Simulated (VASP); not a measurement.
# Mg3TiN3 (Immm) in VASP: single point with PBE

Aim: the single point of Mg3TiN3 with PBE.

Program: VASP 6.6.1. These are calculated values, not measurements. Logs are shortened: lines on timing, memory, paths and dates and some standing lists are left out, and cuts for length are marked.

### Step 1. The cell of the first run

The structure is orthorhombic, space group Immm (No. 71). Conventional cell: a = 4.074 Å, b = 6.389 Å, c = 7.649 Å, α = 90.00°, β = 90.00°, γ = 90.00°. Mg (site symmetry mmm) has 6 N at 2.37 to 3.19 Å and 4 Mg at 2.70 Å within 3.2 Å. Within 2.7 Å of Mg (site symmetry mm2) lie 3 N at 2.06 to 2.15 Å and 2 Mg at 2.70 Å. Within 2.6 Å of Ti (site symmetry mmm) lie 4 N at 1.98 to 2.04 Å. Within 2.6 Å of N (site symmetry m2m) lie 1 Ti at 1.98 Å and 4 Mg at 2.15 to 2.37 Å and 1 N at 2.44 Å. N (site symmetry mmm) has 2 Ti at 2.04 Å and 2 Mg at 2.06 Å within 2.7 Å.

The cell was generated, and may not be a known phase.

### Step 2. Single point, PBE, collinear spin

Contents of INCAR:

```
PREC = Accurate ; ENCUT = 600
EDIFF = 1E-6 ; ISMEAR = 0
SIGMA = 0.15 ; LREAL = F
LASPH = T ; NELM = 200
ALGO = Normal ; ISIF = 2
LWAVE = F ; LCHARG = F
ISPIN = 2 ; MAGMOM = 0 0 0 1 0 0 0
LORBIT = 11 ; LMAXMIX = 4
GGA = PE ; NBANDS = 30
GGA_COMPAT = F
```

Contents of KPOINTS:

```
Automatic mesh
0
Gamma
  3 3 3
```

Contents of POSCAR:

```
Mg3TiN3
1.0
   -3.1943523977      2.0370724201      3.8245011442
    3.1943523977     -2.0370724201      3.8245011442
    3.1943523977      2.0370724201     -3.8245011442
Mg Ti N
3 1 3
Direct
    0.5000000000      0.0000000000      0.5000000000
    0.2311415466      0.2311415466      0.0000000000
    0.7688584534      0.7688584534      0.0000000000
    0.0000000000      0.5000000000      0.5000000000
    0.0000000000      0.1907156251      0.1907156251
    0.0000000000      0.8092843749      0.8092843749
    0.5000000000      0.5000000000      0.0000000000
```

Potentials or basis: VASP PAW PBE potentials, release 64 (Mg, Ti_sv, N).

The run is started by

```
cat potpaw_PBE.64/Mg/POTCAR potpaw_PBE.64/Ti_sv/POTCAR potpaw_PBE.64/N/POTCAR > POTCAR
mpirun -np 1 vasp_std > vasp.out
```

OUTCAR:

```text
PREC = Accurate
   ENCUT = 600
   EDIFF = 1E-6
   ISMEAR = 0
   LREAL = F
   LASPH = T
   NELM = 200
   ISIF = 2
   ISPIN = 2
   LORBIT = 11
   GGA = PE

 ion  position               nearest neighbor table
   1  0.500  0.000  0.500-   6 2.37   5 2.37   5 2.37   6 2.37   2 2.70   3 2.70   3 2.70   2 2.70

   2  0.231  0.231  0.000-   7 2.06   6 2.15   5 2.15   1 2.70   1 2.70   4 2.89   4 2.89   3 3.54

   3  0.769  0.769  0.000-   7 2.06   6 2.15   5 2.15   1 2.70   1 2.70   4 2.89   4 2.89   2 3.54

   4  0.000  0.500  0.500-   5 1.98   6 1.98   7 2.04   7 2.04   3 2.89   3 2.89   2 2.89   2 2.89

   5  0.000  0.191  0.191-   4 1.98   3 2.15   2 2.15   1 2.37   1 2.37
   6  0.000  0.809  0.809-   4 1.98   3 2.15   2 2.15   1 2.37   1 2.37
   7  0.500  0.500  0.000-   4 2.04   4 2.04   2 2.06   3 2.06

  LATTYP: Found a body centered orthorhombic cell.
 ALAT       =     4.0741448402
 B/A-ratio  =     1.5681093937
 C/A-ratio  =     1.8774497688

  Lattice vectors:

 A1 = (   3.1943523977,   2.0370724201,   3.8245011442)
 A2 = (  -3.1943523977,  -2.0370724201,   3.8245011442)
 A3 = (   3.1943523977,  -2.0370724201,  -3.8245011442)

Analysis of symmetry for initial positions (statically):
=====================================================================
 Subroutine PRICEL returns:
 Original cell was already a primitive cell.

 Routine SETGRP: Setting up the symmetry group for a
 body centered orthorhombic supercell.

 Subroutine GETGRP returns: Found  8 space group operations
 (whereof  8 operations were pure point group operations)
 out of a pool of  8 trial point group operations.

The static configuration has the point symmetry D_2h.

Analysis of symmetry for dynamics (positions and initial velocities):
=====================================================================
 Subroutine PRICEL returns:
 Original cell was already a primitive cell.

 Routine SETGRP: Setting up the symmetry group for a
 body centered orthorhombic supercell.

 Subroutine GETGRP returns: Found  8 space group operations
 (whereof  8 operations were pure point group operations)
 out of a pool of  8 trial point group operations.

The dynamic configuration has the point symmetry D_2h.

Analysis of structural, dynamic, and magnetic symmetry:
=====================================================================
 Subroutine PRICEL returns:
 Original cell was already a primitive cell.

 Routine SETGRP: Setting up the symmetry group for a
 body centered orthorhombic supercell.

 Subroutine GETGRP returns: Found  8 space group operations
 (whereof  8 operations were pure point group operations)
 out of a pool of  8 trial point group operations.

The overall configuration has the point symmetry D_2h.

 Subroutine INISYM returns: Found  8 space group operations
 (whereof  8 operations are pure point group operations),
 and found     1 'primitive' translations

----------------------------------------------------------------------------------------

                                     Primitive cell

  volume of cell :      99.5461

  direct lattice vectors                    reciprocal lattice vectors
    -3.194352398  2.037072420  3.824501144     0.000000000  0.245450282  0.130736005
     3.194352398 -2.037072420  3.824501144     0.156526249  0.000000000  0.130736005
     3.194352398  2.037072420 -3.824501144     0.156526249  0.245450282  0.000000000

  length of vectors
     5.383340997  5.383340997  5.383340997     0.278096645  0.203942074  0.291112191

  position of ions in fractional coordinates (direct lattice)
     0.500000000  0.000000000  0.500000000
     0.231141547  0.231141547  0.000000000
     0.768858453  0.768858453  0.000000000
     0.000000000  0.500000000  0.500000000
     0.000000000  0.190715625  0.190715625
     0.000000000  0.809284375  0.809284375
     0.500000000  0.500000000  0.000000000

  ion indices of the primitive-cell ions
   primitive index   ion index
                 1           1
                 2           2
                 3           3
                 4           4
                 5           5
                 6           6
                 7           7

----------------------------------------------------------------------------------------

 KPOINTS: Automatic mesh

Automatic generation of k-mesh.
 Grid dimensions read from file:
 generate k-points for:    3    3    3

 Generating k-lattice:

  Cartesian coordinates                     Fractional coordinates (reciprocal lattice)
     0.000000000  0.081816761  0.043578668     0.333333333 -0.000000000  0.000000000
     0.052175416  0.000000000  0.043578668     0.000000000  0.333333333  0.000000000
     0.052175416  0.081816761  0.000000000     0.000000000 -0.000000000  0.333333333

  Length of vectors
     0.092698882  0.067980691  0.097037397

  Shift w.r.t. Gamma in fractional coordinates (k-lattice)
     0.000000000  0.000000000  0.000000000

 Subroutine IBZKPT returns following result:
 ===========================================

 Found      8 irreducible k-points:

 Following reciprocal coordinates:
            Coordinates               Weight
  0.000000  0.000000  0.000000      1.000000
  0.333333  0.000000 -0.000000      4.000000
  0.000000  0.333333  0.000000      4.000000
  0.333333  0.333333 -0.000000      8.000000
 -0.333333  0.333333  0.000000      4.000000
 -0.333333  0.333333  0.333333      2.000000
  0.333333 -0.333333  0.333333      2.000000
 -0.333333 -0.333333  0.333333      2.000000
   k-points           NKPTS =      8   k-points in BZ     NKDIM =      8   number of bands    NBANDS=     30
   number of dos      NEDOS =    301   number of ions     NIONS =      7
   total plane-waves  NPLWV = 110592
   dimension x,y,z NGX =    48 NGY =   48 NGZ =   48
   dimension x,y,z NGXF=    96 NGYF=   96 NGZF=   96
   ions per type =               3   1   3
   NGX,Y,Z   is equivalent  to a cutoff of  14.82, 14.82, 14.82 a.u.
   NGXF,Y,Z  is equivalent  to a cutoff of  29.65, 29.65, 29.65 a.u.
 SYSTEM =  unknown system
   PREC   = accura    normal or accurate (medium, high low for compatibility)
   ISTART =      0    job   : 0-new  1-cont  2-samecut
   ICHARG =      2    charge: 1-file 2-atom 10-const
   ISPIN  =      2    spin polarized calculation?
   LNONCOLLINEAR =      F non collinear calculations
   LSORBIT =      F    spin-orbit coupling
   LASPH  =      T    aspherical Exc in radial PAW
   ENCUT  =  600.0 eV  44.10 Ry    6.64 a.u.  10.75 10.75 10.75*2*pi/ulx,y,z
   NELM   =    200;   NELMIN=  2; NELMDL= -5     # of ELM steps
   EDIFF  = 0.1E-05   stopping-criterion for ELM
   LREAL  =      F    real-space projection
   EDIFFG = 0.1E-04   stopping-criterion for IOM
   NSW    =      0    number of steps for IOM
   IBRION =     -1    ionic relax: 0-MD 1-quasi-New 2-CG
   NFREE  =      0    steps in history (QN), initial steepest desc. (CG)
   ISIF   =      2    stress and relaxation
   ISYM   =      2    0-nonsym 1-usesym 2-fastsym
   POTIM  = 0.5000    time-step for ionic-motion
   TEBEG  =    0.0;   TEEND  =   0.0 temperature during run
   PSTRESS=    0.0 pullay stress
   NELECT =      33.0000    total number of electrons
   NUPDOWN=      -1.0000    fix difference up-down
   EMIN   =  10.00;   EMAX   =-10.00  energy-range for DOS
   EFERMI =   0.00;   METHOD = LEGACY
   ISMEAR =     0;   SIGMA  =   0.15  broadening in eV -4-tet -1-fermi 0-gaus
   EFERMI_NEDOS =   21; number of points for ismear=-14 and -15
   IALGO  =     38    algorithm
   IMIX   =      4    mixing-type and parameters
     AMIX     =   0.40;   BMIX     =  1.00
     AMIX_MAG =   1.60;   BMIX_MAG =  1.00
  volume/ion in A,a.u.               =      14.22        95.97
  Fermi-wavevector in a.u.,A,eV,Ry     =   1.133021  2.141100 17.466309  1.283738
  Thomas-Fermi vector in A             =   2.269723
   LORBIT       =     11    0 simple, 1 ext, 2 COOP (PROOUT), +10 PAW based schemes
   GGA     = PE    functional components
   LHFCALC =     F    Hartree Fock is set to
   AEXX    =    0.0000 exact exchange contribution
   IVDW    =     0    specifies the selected vdW correction
   LEPSILON=     F    determine dielectric tensor
   LRPA    =     F    only Hartree local field effects (RPA)
 spin polarized calculation
 Gauss-broadening in eV      SIGMA  =   0.15
  energy-cutoff  :      600.00
  volume of cell :       99.55
 maximum number of plane-waves:      3337
 NGX is ok and might be reduce to    48

 number of electron      33.0000001 magnetization       0.0000230

 number of electron      33.0000001 magnetization      -0.0000056

 Free energy of the ion-electron system (eV)
  ---------------------------------------------------
  ext. energy  EPLUGINS =         0.00000000
  ---------------------------------------------------
  free energy    TOTEN  =       -38.49727703 eV

  energy without entropy =      -38.46733667  energy(sigma->0) =      -38.48230685

 E-fermi :   3.8295     XC(G=0):  -9.8117

 val. band max:        3.7915202925   @ k =   0.3333   0.0000  -0.0000
 cond. band min:       3.8564744575   @ k =   0.3333  -0.3333   0.3333
 fundamental gap:      0.0649541650
 Fermi energy:         3.8295427944

 spin component 1

 k-point     1 :       0.0000    0.0000    0.0000
  band No.  band energies     occupation
      1     -52.7432      1.00000
      2     -29.0943      1.00000
      3     -29.0088      1.00000
      4     -28.9594      1.00000
      5     -10.3886      1.00000
      6      -9.1465      1.00000
[... 20 lines left out ...]
     27      10.8994      0.00000
     28      11.3688      0.00000

 k-point     2 :       0.3333    0.0000   -0.0000
  band No.  band energies     occupation
      1     -52.7428      1.00000
      2     -29.0931      1.00000
      3     -29.0304      1.00000
      4     -28.9582      1.00000
      5     -10.0282      1.00000
      6      -8.8965      1.00000
[... 178 lines left out ...]
 k-point     8 :      -0.3333   -0.3333    0.3333
  band No.  band energies     occupation
      1     -52.7433      1.00000
      2     -29.0946      1.00000
      3     -29.0089      1.00000
      4     -28.9596      1.00000
      5     -10.1911      1.00000
      6      -9.2708      1.00000
[... 20 lines left out ...]
     27      11.6883      0.00000
     28      11.8461      0.00000
 Fermi energy:         3.8295427944

 spin component 2

 k-point     1 :       0.0000    0.0000    0.0000
  band No.  band energies     occupation
      1     -52.7433      1.00000
      2     -29.0943      1.00000
      3     -29.0088      1.00000
      4     -28.9594      1.00000
      5     -10.3886      1.00000
      6      -9.1465      1.00000
[... 20 lines left out ...]
     27      10.8994      0.00000
     28      11.3688      0.00000

 k-point     2 :       0.3333    0.0000   -0.0000
  band No.  band energies     occupation
      1     -52.7428      1.00000
      2     -29.0931      1.00000
      3     -29.0304      1.00000
      4     -28.9582      1.00000
      5     -10.0282      1.00000
      6      -8.8965      1.00000
[... 178 lines left out ...]
 k-point     8 :      -0.3333   -0.3333    0.3333
  band No.  band energies     occupation
      1     -52.7433      1.00000
      2     -29.0946      1.00000
      3     -29.0089      1.00000
      4     -28.9596      1.00000
      5     -10.1911      1.00000
      6      -9.2709      1.00000
[... 20 lines left out ...]
     27      11.6883      0.00000
     28      11.8461      0.00000
 [bands above 28 left out]

------------------------ aborting loop because EDIFF is reached ----------------------------------------

  FORCE on cell =-STRESS in cart. coord.  units (eV):
  Direction    XX          YY          ZZ          XY          YZ          ZX
  --------------------------------------------------------------------------------------
  -------------------------------------------------------------------------------------
  Total        0.2458567      0.0190960      0.1433953      0.0000000      0.0000000      0.0000000
  in kB        3.9570233      0.3073466      2.3079239      0.0000000      0.0000000      0.0000000
  external PRESSURE =       2.1907646 kB  Pullay stress =       0.0000000 kB

 VOLUME and BASIS-vectors are now :
 -----------------------------------------------------------------------------
  energy-cutoff  :      600.00
  volume of cell :       99.55
      direct lattice vectors                 reciprocal lattice vectors
    -3.194352398  2.037072420  3.824501144     0.000000000  0.245450282  0.130736005
     3.194352398 -2.037072420  3.824501144     0.156526249  0.000000000  0.130736005
     3.194352398  2.037072420 -3.824501144     0.156526249  0.245450282  0.000000000

 POSITION                                       TOTAL-FORCE (eV/Angst)
 -----------------------------------------------------------------------------------
      0.00000      2.03707      0.00000         0.000000      0.000000      0.000000
      0.00000      0.00000      1.76800         0.000000     -0.000000     -0.058812
      0.00000      0.00000      5.88100         0.000000     -0.000000      0.058812
      3.19435      0.00000      0.00000         0.000000      0.000000      0.000000
      1.21843      0.00000      0.00000        -0.025554      0.000000      0.000000
      5.17028      0.00000      0.00000         0.025554      0.000000     -0.000000
      0.00000      0.00000      3.82450         0.000000      0.000000     -0.000000
 -----------------------------------------------------------------------------------
    total drift:                                0.000000      0.000000      0.000000

  FREE ENERGIE OF THE ION-ELECTRON SYSTEM (eV)
  ---------------------------------------------------
  free  energy   TOTEN  =       -38.4972770332 eV

  energy  without entropy=      -38.4673366681  energy(sigma->0) =      -38.48230685

 total charge

# of ion       s       p       d       tot
------------------------------------------
    1        0.177   0.130   0.033   0.341
    2        0.185   0.168   0.049   0.402
    3        0.185   0.168   0.049   0.402
    4        2.238   6.228   1.885  10.350
    5        1.284   2.329   0.000   3.613
    6        1.284   2.329   0.000   3.613
    7        1.265   2.417   0.000   3.681
--------------------------------------------------
tot          6.616  13.770   2.016  22.401

 magnetization (x)

# of ion       s       p       d       tot
------------------------------------------
    1        0.000   0.000   0.000   0.000
    2       -0.000   0.000   0.000   0.000
    3       -0.000   0.000   0.000   0.000
    4        0.000  -0.000   0.000   0.000
    5       -0.000  -0.000   0.000  -0.000
    6       -0.000  -0.000   0.000  -0.000
    7        0.000  -0.000   0.000  -0.000
--------------------------------------------------
tot          0.000  -0.000   0.000  -0.000
```

Wall time 76 s (1 thread of AMD EPYC 9R45 (Zen 5), shared host); peak memory 0.39 GiB.

What came out:

| Property | Result |
| --- | --- |
| Free energy | -38.4973 eV |
| Pressure | 0.2 GPa |
| Largest force | 0.059 eV/Å |
| Net moment | 0.00 μB per cell |
| Valence electrons inside the program's atomic spheres | Mg 0.34, 0.40 (each value once); Ti 10.35; N 3.61, 3.68 (each value once) |

Forces in eV/Å, atoms in the order of the input:
```
Mg   0.000  0.000  0.000
Mg   0.000  0.000 -0.059
Mg   0.000  0.000  0.059
Ti   0.000  0.000  0.000
N   -0.026  0.000  0.000
N    0.026  0.000  0.000
N    0.000  0.000  0.000
```

Stress tensor (GPa, compression positive):
```
0.40 0.00 0.00
0.00 0.03 0.00
0.00 0.00 0.23
```

Caveat: the k points lie up to 0.58 Å⁻¹ apart.
